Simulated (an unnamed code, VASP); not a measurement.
CaMgPdC6N6 in VASP and in the unnamed code

```
CELL_PARAMETERS angstrom
0.00000 5.65219 5.65219
5.65219 0.00000 5.65219
5.65219 5.65219 0.00000
ATOMIC_POSITIONS crystal
Ca 0.50000 0.50000 0.50000
Mg 0.25000 0.25000 0.25000
Pd 0.00000 0.00000 0.00000
C 0.82181 0.17819 0.17819
C 0.82181 0.17819 0.82181
C 0.82181 0.82181 0.17819
C 0.17819 0.82181 0.82181
C 0.17819 0.82181 0.17819
C 0.17819 0.17819 0.82181
N 0.71904 0.28096 0.28096
N 0.71904 0.28096 0.71904
N 0.71904 0.71904 0.28096
N 0.28096 0.71904 0.71904
N 0.28096 0.71904 0.28096
N 0.28096 0.28096 0.71904
```

Alike in both runs: functional PBE; k mesh 6 × 6 × 6; occupations gaussian, width 0.01 eV; no spin polarisation.

The unnamed code relaxed the structure, and its values are those at the end. VASP's run is a single point on that final structure, the one shown.

|  | VASP | unnamed code |
| --- | --- | --- |
| version | VASP 6.6.1 | unnamed code |
| potentials or method | VASP PAW PBE potentials, release 64 (Ca_sv, Mg, Pd, C, N) | scalar-relativistic, plane waves, PAW |
| plane-wave cutoff (eV) | 520 | 420 |
| valence electrons in the cell | 76 | 92 |

The unnamed code gave:

```
gap on the k mesh at the Fermi level (eV) : 0.05
least direct gap on the mesh (eV)         : 0.06
pressure (GPa)                            : 0.0
rms of the force components (eV/Å)        : 0.000
```

Task: Estimate VASP's values.

Result: gap on the k mesh at the Fermi level (eV): 0.03; least direct gap on the mesh (eV): 0.04; pressure (GPa): 0.3; rms of the force components (eV/Å): 0.230.

One of these differences is far larger than is usual between the two programs; its cause wasn't traced. VASP's potentials hold 76 valence electrons a cell and the unnamed code's 92, so a difference there can come from the potentials and not from the codes. The unnamed code's warnings: xc potential rough in thin density.

Noted on VASP's run: the standard files for N, O and F lose accuracy on very short bonds.

Time and hardware:

- unnamed code: 104 s of wall time on 1 thread of an Intel Xeon at 2.8 GHz (Skylake/Cascade Lake), started by `dft run input.yaml --threads 1 --pin off --max-ram 2560MiB --backend cpu --events-out ev --progress --plain --runs-dir out`.

Each run was timed once on a host shared with other jobs, which can slow it. The unnamed code's time covers its whole relaxation, of 4 steps. The unnamed code was a development build.
